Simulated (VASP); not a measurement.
# WS2 (v_r1.pb) in VASP: single point with PBEsol+D3(BJ)

Aim: the single point of WS2 (v_r1.pb) with PBEsol+D3(BJ).

All numbers are computed with VASP 6.6.1; they aren't measurements. Logs are shortened: lines on timing, memory, paths and dates and some standing lists are left out, and cuts for length are marked.

## Step 1: The cell of the first run

The cell holds a slab with vacuum, 3 atoms: a = 3.124 Å, b = 3.124 Å, c = 25.048 Å, α = 90.00°, β = 90.00°, γ = 120.00°.

## Step 2: Single point, PBEsol+D3(BJ)

Input file INCAR:

```
ALGO     = Normal         # electronic algorithm
DIPOL    = 0.5 0.5 0.649
EDIFF    = 1E-6           # SCF threshold, eV
ENCUT    = 400            # plane-wave cutoff, eV
GGA      = PS             # functional
GGA_COMPAT= False        
IDIPOL   = 3            
ISIF     = 2              # what is computed and relaxed
ISMEAR   = 0              # smearing method
IVDW     = 12             # dispersion correction
LASPH    = True           # aspherical terms in the spheres
LCHARG   = False          # write CHGCAR
LDIPOL   = True         
LREAL    = False          # projectors in reciprocal space
LWAVE    = False          # write WAVECAR
NBANDS   = 20             # bands
NELM     = 120            # most SCF steps
NELMDL   = -8           
PREC     = Accurate       # precision mode
SIGMA    = 0.04           # smearing width, eV
```

Input file KPOINTS:

```
k-points
0
Gamma
  12 12 1
```

Input file POSCAR:

```
WS2
1.0
    3.1238468293      0.0000000000      0.0000000000
   -1.5619234146      2.7053307117      0.0000000000
    0.0000000000      0.0000000000     25.0476861761
S W
2 1
Direct
    0.3333333333      0.6666666667      0.5852361995
    0.3333333333      0.6666666667      0.7119716613
    0.6666666667      0.3333333333      0.6493246740
```

Potentials or basis: VASP PAW PBE potentials, release 64 (S, W_sv).

The run is started by

```console
$ cat potpaw_PBE.64/S/POTCAR potpaw_PBE.64/W_sv/POTCAR > POTCAR
$ mpirun -np 1 vasp_std > vasp.out
```

OUTCAR:

```text
EDIFF = 1E-6
   ENCUT = 400
   GGA = PS
   ISIF = 2
   ISMEAR = 0
   IVDW = 12
   LASPH = True
   LREAL = False
   NELM = 120
   NELMDL = -8
   PREC = Accurate
 IVDW          = 12

 ion  position               nearest neighbor table
   1  0.333  0.667  0.585-   3 2.41   3 2.41   3 2.41
   2  0.333  0.667  0.712-   3 2.39   3 2.39   3 2.39
   3  0.667  0.333  0.649-   2 2.39   2 2.39   2 2.39   1 2.41   1 2.41   1 2.41

  LATTYP: Found a hexagonal cell.
 ALAT       =     3.1238468293
 C/A-ratio  =     8.0182184162

  Lattice vectors:

 A1 = (   3.1238468293,   0.0000000000,   0.0000000000)
 A2 = (  -1.5619234146,   2.7053307117,   0.0000000000)
 A3 = (   0.0000000000,   0.0000000000,  25.0476861761)

Analysis of symmetry for initial positions (statically):
=====================================================================
 Subroutine PRICEL returns:
 Original cell was already a primitive cell.

 Routine SETGRP: Setting up the symmetry group for a
 hexagonal supercell.

 Subroutine GETGRP returns: Found  6 space group operations
 (whereof  6 operations were pure point group operations)
 out of a pool of 24 trial point group operations.

The static configuration has the point symmetry C_3v.

Analysis of symmetry for dynamics (positions and initial velocities):
=====================================================================
 Subroutine PRICEL returns:
 Original cell was already a primitive cell.

 Routine SETGRP: Setting up the symmetry group for a
 hexagonal supercell.

 Subroutine GETGRP returns: Found  6 space group operations
 (whereof  6 operations were pure point group operations)
 out of a pool of 24 trial point group operations.

The dynamic configuration has the point symmetry C_3v.

 Subroutine INISYM returns: Found  6 space group operations
 (whereof  6 operations are pure point group operations),
 and found     1 'primitive' translations

----------------------------------------------------------------------------------------

                                     Primitive cell

  volume of cell :     211.6790

  direct lattice vectors                    reciprocal lattice vectors
     3.123846829  0.000000000  0.000000000     0.320118128  0.184820288  0.000000000
    -1.561923415  2.705330712  0.000000000     0.000000000  0.369640575  0.000000000
     0.000000000  0.000000000 25.047686176     0.000000000  0.000000000  0.039923847

  length of vectors
     3.123846829  3.123846829 25.047686176     0.369640575  0.369640575  0.039923847

  position of ions in fractional coordinates (direct lattice)
     0.333333333  0.666666667  0.585236200
     0.333333333  0.666666667  0.711971661
     0.666666667  0.333333333  0.649324674

  ion indices of the primitive-cell ions
   primitive index   ion index
                 1           1
                 2           2
                 3           3

----------------------------------------------------------------------------------------

 KPOINTS: k-points

Automatic generation of k-mesh.
 Grid dimensions read from file:
 generate k-points for:   12   12    1

 Generating k-lattice:

  Cartesian coordinates                     Fractional coordinates (reciprocal lattice)
     0.026676511  0.015401691  0.000000000     0.083333333 -0.000000000  0.000000000
     0.000000000  0.030803381  0.000000000     0.000000000  0.083333333  0.000000000
     0.000000000  0.000000000  0.039923847     0.000000000  0.000000000  1.000000000

  Length of vectors
     0.030803381  0.030803381  0.039923847

  Shift w.r.t. Gamma in fractional coordinates (k-lattice)
     0.000000000  0.000000000  0.000000000

 Subroutine IBZKPT returns following result:
 ===========================================

 Found     19 irreducible k-points:

 Following reciprocal coordinates:
            Coordinates               Weight
  0.000000  0.000000  0.000000      1.000000
  0.083333 -0.000000  0.000000      6.000000
  0.166667 -0.000000  0.000000      6.000000
  0.250000  0.000000  0.000000      6.000000
  0.333333 -0.000000  0.000000      6.000000
  0.416667 -0.000000  0.000000      6.000000
[... 11 lines left out ...]
  0.333333  0.250000  0.000000     12.000000
  0.333333  0.333333  0.000000      2.000000
   k-points           NKPTS =     19   k-points in BZ     NKDIM =     19   number of bands    NBANDS=     20
   number of dos      NEDOS =    301   number of ions     NIONS =      3
   total plane-waves  NPLWV =  67200
   dimension x,y,z NGX =    20 NGY =   20 NGZ =  168
   dimension x,y,z NGXF=    40 NGYF=   40 NGZF=  336
   ions per type =               2   1
   NGX,Y,Z   is equivalent  to a cutoff of  10.64, 10.64, 11.15 a.u.
   NGXF,Y,Z  is equivalent  to a cutoff of  21.29, 21.29, 22.30 a.u.
 SYSTEM =  unknown system
   PREC   = accura    normal or accurate (medium, high low for compatibility)
   ISTART =      0    job   : 0-new  1-cont  2-samecut
   ICHARG =      2    charge: 1-file 2-atom 10-const
   ISPIN  =      1    spin polarized calculation?
   LNONCOLLINEAR =      F non collinear calculations
   LSORBIT =      F    spin-orbit coupling
   LASPH  =      T    aspherical Exc in radial PAW
   ENCUT  =  400.0 eV  29.40 Ry    5.42 a.u.   5.09  5.09 40.85*2*pi/ulx,y,z
   NELM   =    120;   NELMIN=  2; NELMDL= -8     # of ELM steps
   EDIFF  = 0.1E-05   stopping-criterion for ELM
   LREAL  =      F    real-space projection
   EDIFFG = 0.1E-04   stopping-criterion for IOM
   NSW    =      0    number of steps for IOM
   IBRION =     -1    ionic relax: 0-MD 1-quasi-New 2-CG
   NFREE  =      0    steps in history (QN), initial steepest desc. (CG)
   ISIF   =      2    stress and relaxation
   ISYM   =      2    0-nonsym 1-usesym 2-fastsym
   POTIM  = 0.5000    time-step for ionic-motion
   TEBEG  =    0.0;   TEEND  =   0.0 temperature during run
   PSTRESS=    0.0 pullay stress
   NELECT =      26.0000    total number of electrons
   NUPDOWN=      -1.0000    fix difference up-down
   EMIN   =  10.00;   EMAX   =-10.00  energy-range for DOS
   EFERMI =   0.00;   METHOD = LEGACY
   ISMEAR =     0;   SIGMA  =   0.04  broadening in eV -4-tet -1-fermi 0-gaus
   EFERMI_NEDOS =   21; number of points for ismear=-14 and -15
   IALGO  =     38    algorithm
   IMIX   =      4    mixing-type and parameters
     AMIX     =   0.40;   BMIX     =  1.00
     AMIX_MAG =   1.60;   BMIX_MAG =  1.00
  volume/ion in A,a.u.               =      70.56       476.16
  Fermi-wavevector in a.u.,A,eV,Ry     =   0.813779  1.537820  9.010281  0.662237
  Thomas-Fermi vector in A             =   1.923567
   LORBIT       =      0    0 simple, 1 ext, 2 COOP (PROOUT), +10 PAW based schemes
   GGA     = PS    functional components
   LHFCALC =     F    Hartree Fock is set to
   AEXX    =    0.0000 exact exchange contribution
   IVDW    =    12    specifies the selected vdW correction
   LEPSILON=     F    determine dielectric tensor
   LRPA    =     F    only Hartree local field effects (RPA)
 non-spin polarized calculation
 Gauss-broadening in eV      SIGMA  =   0.04
  energy-cutoff  :      400.00
  volume of cell :      211.68
 maximum number of plane-waves:      3875
   NGX = 11   NGY = 11   NGZ = 81

 dipolmoment           0.000000      0.000000     -0.001052 electrons x Angstroem

 number of electron      26.0000001 magnetization

 dipolmoment           0.000000      0.000000      0.000901 electrons x Angstroem

 Free energy of the ion-electron system (eV)
  ---------------------------------------------------
  ext. energy  EPLUGINS =         0.00000000
  ---------------------------------------------------
  free energy    TOTEN  =       -25.23431529 eV

  energy without entropy =      -25.23431529  energy(sigma->0) =      -25.23431529

 E-fermi :  -2.3725     XC(G=0):  -3.1588

 val. band max:       -2.5374246800   @ k =   0.3333   0.3333   0.0000
 cond. band min:      -0.6101302659   @ k =   0.1667   0.1667   0.0000
 fundamental gap:      1.9272944141
 Fermi energy:        -2.3725330209

 k-point     1 :       0.0000    0.0000    0.0000
  band No.  band energies     occupation
      1     -76.4418      2.00000
      2     -40.7311      2.00000
      3     -40.5066      2.00000
      4     -40.5066      2.00000
      5     -17.4600      2.00000
      6     -15.8238      2.00000
[... 12 lines left out ...]
     19       2.8279      0.00000
     20       3.1453      0.00000

 k-point     2 :       0.0833   -0.0000    0.0000
  band No.  band energies     occupation
      1     -76.4403      2.00000
      2     -40.7260      2.00000
      3     -40.5345      2.00000
      4     -40.5131      2.00000
      5     -17.3364      2.00000
      6     -15.7755      2.00000
[... 12 lines left out ...]
     19       2.9726      0.00000
     20       3.4010      0.00000

 k-point     3 :       0.1667   -0.0000    0.0000
  band No.  band energies     occupation
      1     -76.4362      2.00000
      2     -40.7123      2.00000
      3     -40.6101      2.00000
      4     -40.5306      2.00000
      5     -16.9836      2.00000
      6     -15.6378      2.00000
[... 12 lines left out ...]
     19       3.3915      0.00000
     20       3.8658      0.00000

 k-point     4 :       0.2500    0.0000    0.0000
  band No.  band energies     occupation
      1     -76.4307      2.00000
      2     -40.7120      2.00000
      3     -40.6933      2.00000
      4     -40.5545      2.00000
      5     -16.4564      2.00000
      6     -15.4340      2.00000
[... 314 lines left out ...]
 k-point    18 :       0.3333    0.2500    0.0000
  band No.  band energies     occupation
      1     -76.4177      2.00000
      2     -40.8407      2.00000
      3     -40.7201      2.00000
      4     -40.6485      2.00000
      5     -14.8904      2.00000
      6     -14.7794      2.00000
[... 12 lines left out ...]
     19       5.3022      0.00000
     20       6.6424      0.00000

 k-point    19 :       0.3333    0.3333    0.0000
  band No.  band energies     occupation
      1     -76.4170      2.00000
      2     -40.8077      2.00000
      3     -40.7701      2.00000
      4     -40.6459      2.00000
      5     -14.8050      2.00000
      6     -14.7079      2.00000
[... 12 lines left out ...]
     19       4.7238      0.00000
     20       6.8211      0.00000

------------------------ aborting loop because EDIFF is reached ----------------------------------------

 vacuum level on the upper side and lower side of the slab       (xc-potential included)        -0.002        -0.021

 Edisp (eV)   -0.75518

 E8    (eV) :    -0.5090

  FORCE on cell =-STRESS in cart. coord.  units (eV):
  Direction    XX          YY          ZZ          XY          YZ          ZX
  --------------------------------------------------------------------------------------
  -------------------------------------------------------------------------------------
  Total      -0.30135    -0.30135    -0.90387    -0.00000    -0.00000     0.00000
  in kB      -2.28092    -2.28092    -6.84127    -0.00000    -0.00000     0.00000
  external pressure =       -3.80 kB  Pullay stress =        0.00 kB

 VOLUME and BASIS-vectors are now :
 -----------------------------------------------------------------------------
  energy-cutoff  :      400.00
  volume of cell :      211.68
      direct lattice vectors                 reciprocal lattice vectors
     3.123846829  0.000000000  0.000000000     0.320118128  0.184820288  0.000000000
    -1.561923415  2.705330712  0.000000000     0.000000000  0.369640575  0.000000000
     0.000000000  0.000000000 25.047686176     0.000000000  0.000000000  0.039923847

 POSITION                                       TOTAL-FORCE (eV/Angst)
 -----------------------------------------------------------------------------------
     -0.00000      1.80355     14.65881         0.000000      0.000000      0.571490
     -0.00000      1.80355     17.83324        -0.000000     -0.000000      0.026562
      1.56192      0.90178     16.26408         0.000000      0.000000     -0.598052
 -----------------------------------------------------------------------------------
    total drift:                               -0.000001      0.000000      0.000300

  FREE ENERGIE OF THE ION-ELECTRON SYSTEM (eV)
  ---------------------------------------------------
  free  energy   TOTEN  =       -25.9894963021 eV

  energy  without entropy=      -25.9894963021  energy(sigma->0) =      -25.98949630

 vacuum level on the upper side and lower side of the slab         3.117         3.098
```

Wall time 37 s (1 thread of Intel Xeon 6975P-C (Granite Rapids), shared host); peak memory 0.26 GiB.

What came out:

```yaml
Free_energy: -25.9895 eV
Largest_force: 0.598 eV/Å
Band_gap_on_the_k_mesh: 1.93 eV, indirect (least direct gap 2.08 eV)
Dispersion_energy_per_atom: -0.252 eV
```

Forces on the atoms (eV/Å):
```
S    0.000  0.000  0.571
S    0.000  0.000  0.027
W    0.000  0.000 -0.598
```

Caveat: the PAW data sets were made with another functional, which shifts forces and pressure a little; spin-orbit coupling is left out, which moves the levels of the heavy elements.
